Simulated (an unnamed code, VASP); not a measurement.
Ga2O3 in VASP and in the unnamed code

```
Ga O
1.0
     2.52898    1.46010    4.54132
    -2.52898    1.46010    4.54132
     0.00000   -2.92021    4.54132
Ga O
4 6
Direct
  0.35584 0.35584 0.35584
  0.14416 0.14416 0.14416
  0.64416 0.64416 0.64416
  0.85584 0.85584 0.85584
  0.55310 0.94690 0.25000
  0.25000 0.55310 0.94690
  0.94690 0.25000 0.55310
  0.44690 0.05310 0.75000
  0.75000 0.44690 0.05310
  0.05310 0.75000 0.44690
```

Alike in both runs: functional PBE; k mesh 9 × 9 × 9; occupations gaussian, width 0.02 eV; no spin polarisation.

The unnamed code relaxed the structure, and its values are those at the end. VASP's run is a single point on that final structure, the one shown.

```csv
,VASP,unnamed code
version,VASP 6.6.1,unnamed code
potentials or method,"VASP PAW PBE potentials, release 64 (Ga_d, O)","scalar-relativistic, plane waves, PAW"
plane-wave cutoff (eV),600,420
valence electrons in the cell,88,88
```

|  | VASP | unnamed code | unnamed code less VASP |
| --- | --- | --- | --- |
| gap on the k mesh at the Fermi level (eV) | 2.41 | 2.42 | +0.013 |
| least direct gap on the mesh (eV) | 2.62 | 2.64 | +0.013 |
| pressure (GPa) | 0.7 | 0.0 | -0.67 |
| rms of the force components (eV/Å) | 0.005 | 0.000 | -0.0045 |

How long it took:

- unnamed code: 21 s of wall time on 2 threads of an AMD EPYC 7R13 (Zen 3), started by `dft run input.yaml --threads 2 --pin off --max-ram 20480MiB --backend cpu --events-out ev --progress --plain --runs-dir out`.

Each run was timed once on a shared host, so it is rough. The unnamed code's time covers its whole relaxation, of 2 steps. The unnamed code was a development build.
